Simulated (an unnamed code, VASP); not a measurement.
**Two plane-wave programs on Ba2TeS**

```
S Ba Te
1.0
     4.79268    0.00000    0.00000
     0.00000    4.79268    0.00000
     0.00000    0.00000    6.78397
S Ba Te
1 2 1
Cartesian
  0.0000 0.0000 0.0000
  0.0000 0.0000 3.3920
  2.3963 2.3963 0.0000
  2.3963 2.3963 3.3920
```

Alike in both runs: task single point; functional PBE; k mesh 6 × 6 × 4; no spin polarisation.

|  | VASP | unnamed code |
| --- | --- | --- |
| version | VASP 6.6.1 | unnamed code |
| potentials or method | VASP PAW PBE potentials, release 64 (S, Ba_sv, Te) | plane waves, PAW |
| plane-wave cutoff (eV) | 520 | 420 |
| occupations | gaussian, width 0.01 eV | fixed |
| valence electrons in the cell | 32 | 42 |

```tsv
	VASP	unnamed code	unnamed code less VASP
gap on the k mesh at the Fermi level (eV)	1.70	1.79	+0.090
pressure (GPa)	0.4	0.1	-0.38
```

VASP's potentials hold 32 valence electrons a cell and the unnamed code's 42, so a difference there can come from the potentials and not from the codes.

Spin-orbit coupling is off throughout.

Cost of the runs:

- unnamed code: 8.6 s of wall time on 2 threads of an Arm Neoverse N1, started by `dft run input.yaml --threads 2 --pin off --max-ram 2764MiB --backend cpu --events-out ev --progress --plain --runs-dir out`.

Each run was timed once on a shared host, so it is rough. A time includes anything else that the run computed. The unnamed code was a development build. These times show the scale of the cost.
